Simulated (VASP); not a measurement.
# Ti3S2 (R32) in VASP: single point with PBEsol+U

Aim: the single point of Ti3S2 with PBEsol+U.

Everything below comes from runs of VASP 6.6.1. Logs are shortened: lines on timing, memory, paths and dates and some standing lists are left out, and cuts for length are marked.

### Step 1. The cell of the first run

Symmetry: R32, No. 155, trigonal system. Conventional cell: a = 5.426 Å, b = 5.426 Å, c = 9.713 Å, α = 90.00°, β = 90.00°, γ = 120.00°. Within 3.3 Å of Ti (site symmetry 2) lie 4 S at 2.42 to 2.44 Å and 8 Ti at 3.12 to 3.24 Å. Within 3.3 Å of S (site symmetry 3) lie 6 Ti at 2.42 to 2.44 Å and 4 S at 3.13 to 3.26 Å.

### Step 2. Single point, PBEsol+U

POSCAR

```
Ti3S2
1.0
    2.7131139241      1.5664170544      3.2376184047
   -2.7131139241      1.5664170544      3.2376184047
    0.0000000000     -3.1328341088      3.2376184047
Ti S
3 2
Direct
    0.0000000000      0.3356550000      0.6643450000
    0.6643450000      0.0000000000      0.3356550000
    0.3356550000      0.6643450000      0.0000000000
    0.1678390000      0.1678390000      0.1678390000
    0.8321610000      0.8321610000      0.8321610000
```

INCAR.step1

```
PREC = Accurate
ENCUT = 520
EDIFF = 1E-6
ISMEAR = -1
SIGMA = 0.05
LREAL = False
LASPH = True
NELM = 150
ALGO = Normal
ISIF = 2
LWAVE = False
LCHARG = True
LMAXMIX = 4
LDAU = True
LDAUTYPE = 2
LDAUL = 2 -1
LDAUU = 3 0
LDAUJ = 0 0
LDAUPRINT = 1
GGA = PS
NBANDS = 32
```

KPOINTS.step1

```
Automatic mesh
0
Gamma
  6 6 6
```

INCAR.step2

```
PREC = Accurate
ENCUT = 520
EDIFF = 1E-6
ISMEAR = -5
SIGMA = 0.05
LREAL = False
LASPH = True
NELM = 150
ALGO = Normal
ISIF = 2
LWAVE = False
LCHARG = False
LMAXMIX = 4
LDAU = True
LDAUTYPE = 2
LDAUL = 2 -1
LDAUU = 3 0
LDAUJ = 0 0
LDAUPRINT = 1
GGA = PS
LORBIT = 10
NEDOS = 2001
ICHARG = 11
```

KPOINTS.step2

```
Automatic mesh
0
Gamma
  9 9 9
```

Potentials or basis: VASP PAW PBE potentials, release 64 (Ti_sv, S).

Started as:

```sh
cat potpaw_PBE.64/Ti_sv/POTCAR potpaw_PBE.64/S/POTCAR > POTCAR
cp INCAR.step1 INCAR
cp KPOINTS.step1 KPOINTS
mpirun -np 1 vasp_std > vasp.out
cp INCAR.step2 INCAR
cp KPOINTS.step2 KPOINTS
mpirun -np 1 vasp_std > vasp.out
```

OUTCAR:

```text
PREC = Accurate
   ENCUT = 520
   EDIFF = 1E-6
   ISMEAR = -5
   LREAL = False
   LASPH = True
   NELM = 150
   ISIF = 2
   GGA = PS
   LORBIT = 10
   ICHARG = 11

 ion  position               nearest neighbor table
   1  0.000  0.336  0.664-   4 2.42   5 2.42   4 2.44   5 2.44
   2  0.664  0.000  0.336-   5 2.42   4 2.42   5 2.44   4 2.44
   3  0.336  0.664  0.000-   4 2.42   5 2.42   4 2.44   5 2.44
   4  0.168  0.168  0.168-   3 2.42   1 2.42   2 2.42   1 2.44   2 2.44   3 2.44
   5  0.832  0.832  0.832-   3 2.42   2 2.42   1 2.42   2 2.44   1 2.44   3 2.44

  LATTYP: Found a trigonal (rhomboedric) cell.
 ALAT       =     4.5051994948
 COS(alpha) =     0.2746660548

  Lattice vectors:

 A1 = (   2.7131139241,   1.5664170544,   3.2376184047)
 A2 = (  -2.7131139241,   1.5664170544,   3.2376184047)
 A3 = (   0.0000000000,  -3.1328341088,   3.2376184047)

Analysis of symmetry for initial positions (statically):
=====================================================================
 Subroutine PRICEL returns:
 Original cell was already a primitive cell.

 Routine SETGRP: Setting up the symmetry group for a
 trigonal (rhombohedral) supercell.

 Subroutine GETGRP returns: Found  6 space group operations
 (whereof  6 operations were pure point group operations)
 out of a pool of 12 trial point group operations.

The static configuration has the point symmetry D_3 .

Analysis of symmetry for dynamics (positions and initial velocities):
=====================================================================
 Subroutine PRICEL returns:
 Original cell was already a primitive cell.

 Routine SETGRP: Setting up the symmetry group for a
 trigonal (rhombohedral) supercell.

 Subroutine GETGRP returns: Found  6 space group operations
 (whereof  6 operations were pure point group operations)
 out of a pool of 12 trial point group operations.

The dynamic configuration has the point symmetry D_3 .

 Subroutine INISYM returns: Found  6 space group operations
 (whereof  6 operations are pure point group operations),
 and found     1 'primitive' translations
[... 144 lines left out ...]

atom =   1  type =  1  l = 2

 onsite density matrix

spin component  1
[... 83 lines left out ...]
  o =  0.1220  v =  0.0000 -0.9389  0.1971  0.0000 -0.2822  0.0000  0.0000  0.0000  0.0000  0.0000      0.0000  0.0000  0.0000  0.0000  0.0000  0.0000  0.0000  0.0000  0.0000  0.0000
  o =  0.1220  v =  0.0000  0.0000  0.0000  0.0000  0.0000  0.0000 -0.9389  0.1971  0.0000 -0.2822      0.0000  0.0000  0.0000  0.0000  0.0000  0.0000  0.0000  0.0000  0.0000  0.0000
  o =  0.1431  v =  0.0000  0.0000  0.0000  0.0000  0.0000  0.2196  0.0000  0.0000 -0.9756 -0.0000      0.0000  0.0000  0.0000  0.0000  0.0000  0.0000  0.0000  0.0000  0.0000  0.0000
  o =  0.1431  v =  0.2196  0.0000  0.0000 -0.9756 -0.0000  0.0000  0.0000  0.0000  0.0000  0.0000      0.0000  0.0000  0.0000  0.0000  0.0000  0.0000  0.0000  0.0000  0.0000  0.0000
  o =  0.2078  v =  0.0000 -0.2805  0.0373  0.0000  0.9591  0.0000  0.0000  0.0000  0.0000  0.0000      0.0000  0.0000  0.0000  0.0000  0.0000  0.0000  0.0000  0.0000  0.0000  0.0000
  o =  0.2078  v =  0.0000  0.0000  0.0000  0.0000  0.0000  0.0000 -0.2805  0.0373  0.0000  0.9591      0.0000  0.0000  0.0000  0.0000  0.0000  0.0000  0.0000  0.0000  0.0000  0.0000
  o =  0.2191  v = -0.9756  0.0000  0.0000 -0.2196 -0.0000  0.0000  0.0000  0.0000  0.0000  0.0000      0.0000  0.0000  0.0000  0.0000  0.0000  0.0000  0.0000  0.0000  0.0000  0.0000
  o =  0.2191  v =  0.0000  0.0000  0.0000  0.0000  0.0000 -0.9756  0.0000  0.0000 -0.2196 -0.0000      0.0000  0.0000  0.0000  0.0000  0.0000  0.0000  0.0000  0.0000  0.0000  0.0000
  o =  0.2511  v =  0.0000 -0.1996 -0.9797  0.0000 -0.0203  0.0000  0.0000  0.0000  0.0000  0.0000      0.0000  0.0000  0.0000  0.0000  0.0000  0.0000  0.0000  0.0000  0.0000  0.0000
  o =  0.2511  v =  0.0000  0.0000  0.0000  0.0000  0.0000  0.0000 -0.1996 -0.9797  0.0000 -0.0203      0.0000  0.0000  0.0000  0.0000  0.0000  0.0000  0.0000  0.0000  0.0000  0.0000

 number of electron      47.9999995 magnetization

 Free energy of the ion-electron system (eV)
  ---------------------------------------------------
  ext. energy  EPLUGINS =         0.00000000
  ---------------------------------------------------
  free energy    TOTEN  =       -32.08850723 eV

  energy without entropy =      -32.08850723  energy(sigma->0) =      -32.08850723

 E-fermi :   8.7120     XC(G=0): -11.4028

 val. band max:        8.7421414683   @ k =   0.1111   0.1111   0.1111
 cond. band min:       8.6721786470   @ k =   0.4444   0.1111   0.1111
 fundamental gap:     -0.0699628214
 Fermi energy:         8.7120096679

 k-point     1 :       0.0000    0.0000    0.0000
  band No.  band energies     occupation
      1     -48.8688      2.00000
      2     -48.8206      2.00000
      3     -48.8206      2.00000
      4     -25.3005      2.00000
      5     -25.3005      2.00000
      6     -25.2498      2.00000
[... 733 lines left out ...]
     27      10.0305      0.00000
     28      10.3791      0.00000

 [... further k-points ...]
[... 5 lines left out ...]
  --------------------------------------------------------------------------------------
  -------------------------------------------------------------------------------------
  Total       -0.1255434     -0.1255434      0.4639726      0.0000000      0.0000000      0.0000000
  in kB       -2.4364197     -2.4364197      9.0043122      0.0000000      0.0000000      0.0000000
  external PRESSURE =       1.3771576 kB  Pullay stress =       0.0000000 kB

 VOLUME and BASIS-vectors are now :
 -----------------------------------------------------------------------------
  energy-cutoff  :      520.00
  volume of cell :       82.56
      direct lattice vectors                 reciprocal lattice vectors
     2.713113924  1.566417054  3.237618405     0.184290087  0.106399931  0.102956338
    -2.713113924  1.566417054  3.237618405    -0.184290087  0.106399931  0.102956338
     0.000000000 -3.132834109  3.237618405     0.000000000 -0.212799862  0.102956338

 POSITION                                       TOTAL-FORCE (eV/Angst)
 -----------------------------------------------------------------------------------
     -0.91067     -1.55551      3.23762        -0.037900      0.065645     -0.000000
      1.80244     -0.01091      3.23762        -0.037900     -0.065645     -0.000000
     -0.89177      1.56642      3.23762         0.075800     -0.000000     -0.000000
      0.00000      0.00000      1.63020         0.000000      0.000000     -0.002532
      0.00000      0.00000      8.08266         0.000000      0.000000      0.002532
 -----------------------------------------------------------------------------------
    total drift:                                0.000000      0.000000     -0.000000

  FREE ENERGIE OF THE ION-ELECTRON SYSTEM (eV)
  ---------------------------------------------------
  free  energy   TOTEN  =       -32.0885072329 eV

  energy  without entropy=      -32.0885072329  energy(sigma->0) =      -32.08850723

 total charge

# of ion       s       p       d       tot
------------------------------------------
    1        2.179   6.146   1.863  10.188
    2        2.179   6.146   1.863  10.188
    3        2.179   6.146   1.863  10.188
    4        1.311   2.461   0.000   3.773
    5        1.311   2.461   0.000   3.773
--------------------------------------------------
tot          9.159  23.360   5.588  38.108
```

OUTCAR.step1:

```text
PREC = Accurate
   ENCUT = 520
   EDIFF = 1E-6
   ISMEAR = -1
   LREAL = False
   LASPH = True
[... 1176 lines left out ...]
     -0.89177      1.56642      3.23762         0.057374      0.000000      0.000000
      0.00000      0.00000      1.63020         0.000000      0.000000     -0.004790
      0.00000      0.00000      8.08266         0.000000     -0.000000      0.004790
 -----------------------------------------------------------------------------------
    total drift:                                0.000000      0.000000     -0.000000

  FREE ENERGIE OF THE ION-ELECTRON SYSTEM (eV)
  ---------------------------------------------------
  free  energy   TOTEN  =       -32.0963418018 eV

  energy  without entropy=      -32.0818237031  energy(sigma->0) =      -32.08908275
```

Wall time 3.2 min (1 thread of Intel Xeon Platinum 8259CL at 2.50GHz (Skylake/Cascade Lake), shared host); peak memory 0.3 GiB.

What came out:

```
Valence electrons inside the program's atomic spheres : Ti 10.19; S 3.77
```

Eigenvalues of the final occupation matrices:
| site | spin | trace | eigenvalues |
| --- | --- | --- | --- |
| site 1 d | 1 | 0.94 | 0.12 0.14 0.21 0.22 0.25 |
| site 1 d | 2 | 0.94 | 0.12 0.14 0.21 0.22 0.25 |
| site 2 d | 1 | 0.94 | 0.12 0.14 0.21 0.22 0.25 |
| site 2 d | 2 | 0.94 | 0.12 0.14 0.21 0.22 0.25 |
| site 3 d | 1 | 0.94 | 0.12 0.14 0.21 0.22 0.25 |
| site 3 d | 2 | 0.94 | 0.12 0.14 0.21 0.22 0.25 |

Caveat: the PAW data sets were made with another functional, which shifts forces and pressure a little; U without spin polarisation on a metal has little footing.
